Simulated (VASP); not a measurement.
# Be2Se (I4/mmm) in VASP: single point with PBE

Aim: the single point of Be2Se with PBE.

All numbers are computed with VASP 6.6.1; they aren't measurements. Logs are shortened: lines on timing, memory, paths and dates and some standing lists are left out, and cuts for length are marked.

## (1) The cell of the first run

Symmetry: I4/mmm, No. 139, tetragonal system. Conventional cell: a = 3.757 Å, b = 3.757 Å, c = 6.162 Å, α = 90.00°, β = 90.00°, γ = 90.00°. Be (site symmetry 4mm) has 1 Be at 1.15 Å within 1.5 Å. Within 3.3 Å of Se (site symmetry 4/mmm) lie 10 Be at 2.51 to 2.72 Å.

## (2) Single point, PBE

INCAR

```
SYSTEM = Be2Se
PREC     = Accurate       ! precision mode
ENCUT    = 600            ! plane-wave cutoff, eV
EDIFF    = 1E-6           ! SCF threshold, eV
ISMEAR   = 0              ! smearing method
SIGMA    = 0.1            ! smearing width, eV
LREAL    = .FALSE.        ! projectors in reciprocal space
LASPH    = .TRUE.         ! aspherical terms in the spheres
NELM     = 120            ! most SCF steps
ALGO     = Normal         ! electronic algorithm
ISIF     = 2              ! what is computed and relaxed
LWAVE    = .FALSE.        ! write WAVECAR
LCHARG   = .FALSE.        ! write CHGCAR
GGA      = PE             ! functional
NBANDS   = 12             ! bands
GGA_COMPAT= .FALSE.
```

KPOINTS

```
Automatic mesh
0
G
  6 6 6
  0 0 0
```

POSCAR

```
Be2Se
1.0
   -1.8784899183      1.8784899183      3.0809166269
    1.8784899183     -1.8784899183      3.0809166269
    1.8784899183      1.8784899183     -3.0809166269
Be Se
2 1
Direct
    0.5930000000      0.5930000000      0.0000000000
    0.4070000000      0.4070000000      0.0000000000
    0.0000000000      0.0000000000      0.0000000000
```

Potentials or basis: VASP PAW PBE potentials, release 64 (Be, Se).

Launch:

```sh
cat potpaw_PBE.64/Be/POTCAR potpaw_PBE.64/Se/POTCAR > POTCAR
mpirun -np 1 vasp_std > vasp.out
```

OUTCAR:

```text
SYSTEM = Be2Se
   PREC = Accurate
   ENCUT = 600
   EDIFF = 1E-6
   ISMEAR = 0
   LREAL = .FALSE.
   LASPH = .TRUE.
   NELM = 120
   ISIF = 2
   GGA = PE

 ion  position               nearest neighbor table
   1  0.593  0.593  0.000-   2 1.15   3 2.51
   2  0.407  0.407  0.000-   1 1.15   3 2.51
   3  0.000  0.000  0.000-   1 2.51   2 2.51

 -----------------------------------------------------------------------------
|                                                                             |
|           W    W    AA    RRRRR   N    N  II  N    N   GGGG   !!!           |
|           W    W   A  A   R    R  NN   N  II  NN   N  G    G  !!!           |
|           W    W  A    A  R    R  N N  N  II  N N  N  G       !!!           |
|           W WW W  AAAAAA  RRRRR   N  N N  II  N  N N  G  GGG   !            |
|           WW  WW  A    A  R   R   N   NN  II  N   NN  G    G                |
|           W    W  A    A  R    R  N    N  II  N    N   GGGG   !!!           |
|                                                                             |
|     The distance between some ions is very small. Please check the          |
|     nearest-neighbor list in the OUTCAR file.                               |
|     I HOPE YOU KNOW WHAT YOU ARE DOING!                                     |
|                                                                             |
 -----------------------------------------------------------------------------

  LATTYP: Found a body centered tetragonal cell.
 ALAT       =     3.7569798366
 C/A-ratio  =     1.6401028277

  Lattice vectors:

 A1 = (  -1.8784899183,   1.8784899183,   3.0809166269)
 A2 = (   1.8784899183,  -1.8784899183,   3.0809166269)
 A3 = (   1.8784899183,   1.8784899183,  -3.0809166269)

Analysis of symmetry for initial positions (statically):
=====================================================================
 Subroutine PRICEL returns:
 Original cell was already a primitive cell.

 Routine SETGRP: Setting up the symmetry group for a
 body centered tetragonal supercell.

 Subroutine GETGRP returns: Found 16 space group operations
 (whereof 16 operations were pure point group operations)
 out of a pool of 16 trial point group operations.

The static configuration has the point symmetry D_4h.

Analysis of symmetry for dynamics (positions and initial velocities):
=====================================================================
 Subroutine PRICEL returns:
 Original cell was already a primitive cell.

 Routine SETGRP: Setting up the symmetry group for a
 body centered tetragonal supercell.

 Subroutine GETGRP returns: Found 16 space group operations
 (whereof 16 operations were pure point group operations)
 out of a pool of 16 trial point group operations.

The dynamic configuration has the point symmetry D_4h.

 Subroutine INISYM returns: Found 16 space group operations
 (whereof 16 operations are pure point group operations),
 and found     1 'primitive' translations

----------------------------------------------------------------------------------------

                                     Primitive cell

  volume of cell :      43.4868

  direct lattice vectors                    reciprocal lattice vectors
    -1.878489918  1.878489918  3.080916627     0.000000000  0.266171245  0.162289364
     1.878489918 -1.878489918  3.080916627     0.266171245  0.000000000  0.162289364
     1.878489918  1.878489918 -3.080916627     0.266171245  0.266171245  0.000000000

  length of vectors
     4.068107178  4.068107178  4.068107178     0.311745039  0.311745039  0.376422984

  position of ions in fractional coordinates (direct lattice)
     0.593000000  0.593000000  0.000000000
     0.407000000  0.407000000  0.000000000
     0.000000000  0.000000000  0.000000000

  ion indices of the primitive-cell ions
   primitive index   ion index
                 1           1
                 2           2
                 3           3

----------------------------------------------------------------------------------------

 KPOINTS: Automatic mesh

Automatic generation of k-mesh.
 Grid dimensions read from file:
 generate k-points for:    6    6    6

 Generating k-lattice:

  Cartesian coordinates                     Fractional coordinates (reciprocal lattice)
     0.000000000  0.044361874  0.027048227     0.166666667  0.000000000  0.000000000
     0.044361874  0.000000000  0.027048227     0.000000000  0.166666667  0.000000000
     0.044361874  0.044361874  0.000000000     0.000000000  0.000000000  0.166666667

  Length of vectors
     0.051957506  0.051957506  0.062737164

  Shift w.r.t. Gamma in fractional coordinates (k-lattice)
     0.000000000  0.000000000  0.000000000

 Subroutine IBZKPT returns following result:
 ===========================================

 Found     30 irreducible k-points:

 Following reciprocal coordinates:
            Coordinates               Weight
  0.000000  0.000000  0.000000      1.000000
  0.166667  0.000000  0.000000      8.000000
  0.333333 -0.000000  0.000000      8.000000
  0.500000  0.000000 -0.000000      4.000000
  0.166667  0.166667 -0.000000      8.000000
  0.333333  0.166667 -0.000000     16.000000
[... 16 lines left out ...]
 -0.333333 -0.333333  0.166667      8.000000
 -0.166667 -0.333333  0.166667      8.000000
 [... further k-points ...]
   k-points           NKPTS =     30   k-points in BZ     NKDIM =     30   number of bands    NBANDS=     12
   number of dos      NEDOS =    301   number of ions     NIONS =      3
   total plane-waves  NPLWV =  46656
   dimension x,y,z NGX =    36 NGY =   36 NGZ =   36
   dimension x,y,z NGXF=    72 NGYF=   72 NGZF=   72
   ions per type =               2   1
   NGX,Y,Z   is equivalent  to a cutoff of  14.71, 14.71, 14.71 a.u.
   NGXF,Y,Z  is equivalent  to a cutoff of  29.42, 29.42, 29.42 a.u.
 SYSTEM =  Be2Se
   PREC   = accura    normal or accurate (medium, high low for compatibility)
   ISTART =      0    job   : 0-new  1-cont  2-samecut
   ICHARG =      2    charge: 1-file 2-atom 10-const
   ISPIN  =      1    spin polarized calculation?
   LNONCOLLINEAR =      F non collinear calculations
   LSORBIT =      F    spin-orbit coupling
   LASPH  =      T    aspherical Exc in radial PAW
   ENCUT  =  600.0 eV  44.10 Ry    6.64 a.u.   8.13  8.13  8.13*2*pi/ulx,y,z
   NELM   =    120;   NELMIN=  2; NELMDL= -5     # of ELM steps
   EDIFF  = 0.1E-05   stopping-criterion for ELM
   LREAL  =      F    real-space projection
   EDIFFG = 0.1E-04   stopping-criterion for IOM
   NSW    =      0    number of steps for IOM
   IBRION =     -1    ionic relax: 0-MD 1-quasi-New 2-CG
   NFREE  =      0    steps in history (QN), initial steepest desc. (CG)
   ISIF   =      2    stress and relaxation
   ISYM   =      2    0-nonsym 1-usesym 2-fastsym
   POTIM  = 0.5000    time-step for ionic-motion
   TEBEG  =    0.0;   TEEND  =   0.0 temperature during run
   PSTRESS=    0.0 pullay stress
   NELECT =      10.0000    total number of electrons
   NUPDOWN=      -1.0000    fix difference up-down
   EMIN   =  10.00;   EMAX   =-10.00  energy-range for DOS
   EFERMI =   0.00;   METHOD = LEGACY
   ISMEAR =     0;   SIGMA  =   0.10  broadening in eV -4-tet -1-fermi 0-gaus
   EFERMI_NEDOS =   21; number of points for ismear=-14 and -15
   IALGO  =     38    algorithm
   IMIX   =      4    mixing-type and parameters
     AMIX     =   0.40;   BMIX     =  1.00
     AMIX_MAG =   1.60;   BMIX_MAG =  1.00
  volume/ion in A,a.u.               =      14.50        97.82
  Fermi-wavevector in a.u.,A,eV,Ry     =   1.002972  1.895343 13.686827  1.005953
  Thomas-Fermi vector in A             =   2.135494
   LORBIT       =      0    0 simple, 1 ext, 2 COOP (PROOUT), +10 PAW based schemes
   GGA     = PE    functional components
   LHFCALC =     F    Hartree Fock is set to
   AEXX    =    0.0000 exact exchange contribution
   IVDW    =     0    specifies the selected vdW correction
   LEPSILON=     F    determine dielectric tensor
   LRPA    =     F    only Hartree local field effects (RPA)
 non-spin polarized calculation
 Gauss-broadening in eV      SIGMA  =   0.10
  energy-cutoff  :      600.00
  volume of cell :       43.49
 maximum number of plane-waves:      1484
 NGX is ok and might be reduce to    36

 number of electron      10.0000000 magnetization

 number of electron       9.9999999 magnetization

 Free energy of the ion-electron system (eV)
  ---------------------------------------------------
  ext. energy  EPLUGINS =         0.00000000
  ---------------------------------------------------
  free energy    TOTEN  =        -1.04563435 eV

  energy without entropy =       -1.03942930  energy(sigma->0) =       -1.04253183

 E-fermi :   4.9729     XC(G=0):  -9.6710

 val. band max:        4.9622572217   @ k =  -0.1667   0.3333   0.1667
 cond. band min:       5.1842051432   @ k =  -0.1667   0.1667   0.0000
 fundamental gap:      0.2219479215
 Fermi energy:         4.9729266145

 k-point     1 :       0.0000    0.0000    0.0000
  band No.  band energies     occupation
      1     -10.0125      2.00000
      2       2.0260      2.00000
      3       2.0260      2.00000
      4       2.1987      2.00000
      5       3.0530      2.00000
      6       6.0620      0.00000
      7       8.2691      0.00000
      8       8.2691      0.00000
      9       9.2688      0.00000
     10       9.2688      0.00000
     11      10.0088      0.00000
     12      10.8522      0.00000

 k-point     2 :       0.1667    0.0000    0.0000
  band No.  band energies     occupation
      1      -9.8235      2.00000
      2       0.3195      2.00000
      3       1.8023      2.00000
      4       2.1339      2.00000
      5       4.1332      2.00000
      6       6.1483      0.00000
      7       7.1905      0.00000
      8       8.0350      0.00000
      9       9.0741      0.00000
     10       9.9007      0.00000
     11      10.8266      0.00000
     12      11.5787      0.00000
[... 316 lines left out ...]
 k-point    24 :      -0.1667   -0.3333    0.1667
  band No.  band energies     occupation
      1      -9.4860      2.00000
      2      -0.8261      2.00000
      3       0.7066      2.00000
      4       1.4537      2.00000
      5       3.8678      2.00000
      6       7.0156      0.00000
      7       7.6107      0.00000
      8       8.3659      0.00000
      9      10.1458      0.00000
     10      11.7539      0.00000
     11      12.2174      0.00000
     12      12.2559      0.00000

 [... further k-points ...]

------------------------ aborting loop because EDIFF is reached ----------------------------------------

  FORCE on cell =-STRESS in cart. coord.  units (eV):
  Direction    XX          YY          ZZ          XY          YZ          ZX
  --------------------------------------------------------------------------------------
  -------------------------------------------------------------------------------------
  Total       -2.3109882     -2.3109882     27.4755151      0.0000000      0.0000000      0.0000000
  in kB      -85.1433325    -85.1433325   1012.2755594      0.0000000      0.0000000      0.0000000
  external PRESSURE =     280.6629648 kB  Pullay stress =       0.0000000 kB

 VOLUME and BASIS-vectors are now :
 -----------------------------------------------------------------------------
  energy-cutoff  :      600.00
  volume of cell :       43.49
      direct lattice vectors                 reciprocal lattice vectors
    -1.878489918  1.878489918  3.080916627     0.000000000  0.266171245  0.162289364
     1.878489918 -1.878489918  3.080916627     0.266171245  0.000000000  0.162289364
     1.878489918  1.878489918 -3.080916627     0.266171245  0.266171245  0.000000000

 POSITION                                       TOTAL-FORCE (eV/Angst)
 -----------------------------------------------------------------------------------
      0.00000      0.00000      3.65397        -0.000000     -0.000000     27.893650
      0.00000      0.00000      2.50787        -0.000000     -0.000000    -27.893650
      0.00000      0.00000      0.00000         0.000000      0.000000      0.000000
 -----------------------------------------------------------------------------------
    total drift:                               -0.000000     -0.000000      0.000000

  FREE ENERGIE OF THE ION-ELECTRON SYSTEM (eV)
  ---------------------------------------------------
  free  energy   TOTEN  =        -1.0456343502 eV

  energy  without entropy=       -1.0394293005  energy(sigma->0) =       -1.04253183
```

Run time: 18 s. Hardware: 1 thread of Intel Xeon 8481C, shared host; peak memory 0.21 GiB.

Results:

```
Free energy            : -1.0456 eV
Pressure               : 28.1 GPa
Largest force          : 27.894 eV/Å
Band gap on the k mesh : zero (bands 5 and 6 overlap by 0.51 eV)
```

Forces in eV/Å, atoms in the order of the input:
```
Be    0.000   0.000  27.894
Be    0.000   0.000 -27.894
Se    0.000   0.000   0.000
```

Caveat: atoms lie so close that the PAW spheres overlap strongly, which falsifies energies and pressures; the stress differs along the axes, from -9 to 101 GPa; semilocal functionals underestimate gaps, and a narrow one can read as zero; forces of over 1 eV/Å act on the atoms, so gaps and moduli don't describe the material at rest.

The gap in the log of VASP goes by the Fermi energy; the results here count the filled bands.